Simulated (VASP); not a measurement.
Input of a VASP 6.6.1 run:

INCAR

```
  PREC = Accurate
  ENCUT = 500
  EDIFF = 1E-6
  ISMEAR = 0
  SIGMA = 0.01
  LREAL = F
  LASPH = T
  NELM = 120
  ALGO = Normal
  ISIF = 2
  LWAVE = F
  LCHARG = T
  GGA = PE
  LELF = T
  LVHAR = T
  NBANDS = 17
  GGA_COMPAT = F
```

File KPOINTS:

```
regular mesh
0
Gamma
  10 10 10
```

The input POSCAR:

```
SnTe
1.0
    0.0000000000      3.2054535730      3.2054535730
    3.2054535730      0.0000000000      3.2054535730
    3.2054535730      3.2054535730      0.0000000000
Sn Te
1 1
Direct
    0.0000000000      0.0000000000      0.0000000000
    0.5000000000      0.5000000000      0.5000000000
```

Potentials or basis: VASP PAW PBE potentials, release 64 (Sn_d, Te).

Launch:

```sh
$ cat potpaw_PBE.64/Sn_d/POTCAR potpaw_PBE.64/Te/POTCAR > POTCAR
$ mpirun -np 1 vasp_std > vasp.out
```

Problem. Estimate the band gap on the k mesh.

Solution. 0.05 eV.

Problem. Predict the pressure.

Solution. -0.1 GPa.

Caveat: semilocal functionals underestimate gaps, and a narrow one can read as zero; spin-orbit coupling is left out, which moves the levels of the heavy elements. A k mesh can miss the band edges.

Timing: the PBE single point behind this (2 atoms in its input) took 42 s of wall time on one MPI rank of Intel Xeon 8481C. The host was shared, so the time is rough.
